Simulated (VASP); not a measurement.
Wanted: the native input for a VASP 6.6.1 run.

```yaml
Task: single point
Functional: r2SCAN
Potentials_or_basis: VASP PAW PBE potentials, release 64 (Mg, C, O)
Cutoff: 580 eV
k_mesh: 1 × 1 × 1, shifted
Occupations: fermi-dirac, width 0.01 eV
Spin: no spin polarisation
Dipole_correction: no
Further_INCAR_settings: LREAL = Auto; ALGO = Normal; EDIFF = 1e-06; NBANDS = 87
```

Mg15CO16 (a cell with a defect):

```xyz
32
Lattice="-4.2544 4.2544 4.2544 4.2544 -4.2544 4.2544 4.2544 4.2544 -4.2544" Properties=species:S:1:pos:R:3 pbc="T T T"
Mg    0.0844   -0.0054   -0.0870
Mg    4.2838    2.0185   -2.1271
Mg    4.1338   -0.0054    0.1173
Mg    4.2045   -2.0593    2.1270
Mg    2.1217    4.2490   -2.1307
Mg    2.1240    2.0484    0.0466
Mg    2.1238   -2.2359    4.2217
Mg    0.0837    4.2490   -0.0877
Mg    0.0294    2.2251    2.1273
Mg   -0.1199   -0.0054    4.3710
Mg    4.2045    2.0484    2.1271
Mg   -2.1270    4.2490    2.1294
Mg   -2.1303    2.1952    4.3010
Mg    2.1246    4.2490    2.1265
Mg    2.1238    2.2251    4.2218
C     1.7080   -0.0053    2.5432
O     2.1881    2.1218   -2.1913
O     2.1117   -0.0054   -0.1807
O     2.1066   -2.3083    2.1446
O     6.4812   -0.0054    0.0444
O     0.0027    2.1218   -0.0060
O     0.3057   -0.0054    2.3260
O     4.2439    2.0879    0.0073
O     4.4319   -0.0054    2.1394
O    -2.0663    2.1218    2.0631
O     2.1548    4.2490   -0.0441
O     2.1065    2.2974    2.1446
O     1.9252   -0.0054    3.9455
O     0.0027    6.3761   -0.0059
O    -0.0476    4.2490    2.0244
O    -0.0105    2.1556    4.2617
O     0.0409   -0.0054    6.3506
```

One way to write it, as run:

POSCAR

```
Mg15CO16
1.0
   -4.2543812303      4.2543812303      4.2543812303
    4.2543812303     -4.2543812303      4.2543812303
    4.2543812303      4.2543812303     -4.2543812303
Mg C O
15 1 16
Direct
   -0.0108607504     -0.0002999072      0.0092882339
   -0.0127614893      0.2534763576      0.7406841022
    0.0131511758      0.4996129355      0.4851870539
    0.0079673234      0.7441196861      0.2521216116
    0.2489567346     -0.0010559350      0.7487213615
    0.2462171670      0.2551087968      0.4903656430
    0.2333820081      0.7457605392     -0.0131748433
    0.4890491100     -0.0004756987      0.5091987813
    0.5115185632      0.2534673333      0.2649555577
    0.5130671323      0.4996167525     -0.0147282326
    0.4907208552      0.7441233759      0.7348733013
    0.7496304747      0.0002874760      0.2493969720
    0.7634676122      0.2551105658      0.0076175651
    0.7492804661      0.4996116206      0.7490571799
    0.7576756015      0.7457690195      0.5111120184
    0.2982719779      0.4996260686      0.2001043818
   -0.0081661045     -0.0003759137      0.5065212417
   -0.0218781234      0.2269328891      0.2475380361
   -0.0192390064      0.4996175612     -0.0237034731
    0.0045799858      0.7669221733      0.7610729945
    0.2486643806     -0.0003838893      0.2496800944
    0.2727254039      0.3092850982      0.0352883845
    0.2462430262      0.4996193207      0.7441507939
    0.2508002516      0.7723016924      0.5202242572
    0.4918286885     -0.0003853575      0.0065159006
    0.4941815749      0.2480661598      0.7526158193
    0.5220467736      0.4996180931      0.5175765470
    0.4630635285      0.6899646190      0.2256283652
    0.7486621923     -0.0003823206      0.7496779518
    0.7372771155      0.2323171928      0.4937665062
    0.7541907218      0.4996196433      0.2520989336
    0.7457294056      0.7511670956      0.0041675296
```

INCAR.step1

```
SYSTEM = Mg15CO16
ALGO = Normal ; EDIFF = 1E-5
ENCUT = 580 ; GGA = PE
GGA_COMPAT = .FALSE. ; ISMEAR = -1
LASPH = .TRUE. ; LCHARG = .FALSE.
LREAL = Auto ; LWAVE = .TRUE.
NBANDS = 87 ; NELM = 120
PREC = Accurate ; SIGMA = 0.01
```

INCAR.step2

```
SYSTEM = Mg15CO16
ALGO = Normal ; EDIFF = 1E-6
ENCUT = 580 ; GGA_COMPAT = .FALSE.
ISIF = 2 ; ISMEAR = -1
ISTART = 1 ; LASPH = .TRUE.
LCHARG = .FALSE. ; LMIXTAU = .TRUE.
LREAL = Auto ; LWAVE = .FALSE.
METAGGA = R2SCAN ; NBANDS = 87
NELM = 120 ; PREC = Accurate
SIGMA = 0.01
```

KPOINTS

```
Automatic mesh
0
Gamma
  1 1 1
  0.25 0.25 0.25
```

Potentials or basis: VASP PAW PBE potentials, release 64 (Mg, C, O).

Run with:

```bash
$ cat potpaw_PBE.64/Mg/POTCAR potpaw_PBE.64/C/POTCAR potpaw_PBE.64/O/POTCAR > POTCAR
$ cp INCAR.step1 INCAR
$ mpirun -np 1 vasp_std > vasp.out
$ cp INCAR.step2 INCAR
$ mpirun -np 1 vasp_std > vasp.out
```

Results of the run:

| Property | Result |
| --- | --- |
| Pressure | -3.1 GPa |
| Largest force | 0.154 eV/Å |
| Band gap on the k mesh | 2.97 eV |

Caveat: the k points lie up to 1.04 Å⁻¹ apart; the PAW data sets were made with another functional, which shifts forces and pressure a little.

Run time: 7.1 min on 1 thread of Intel Xeon 8481C, on a shared host, peak memory 0.55 GiB.
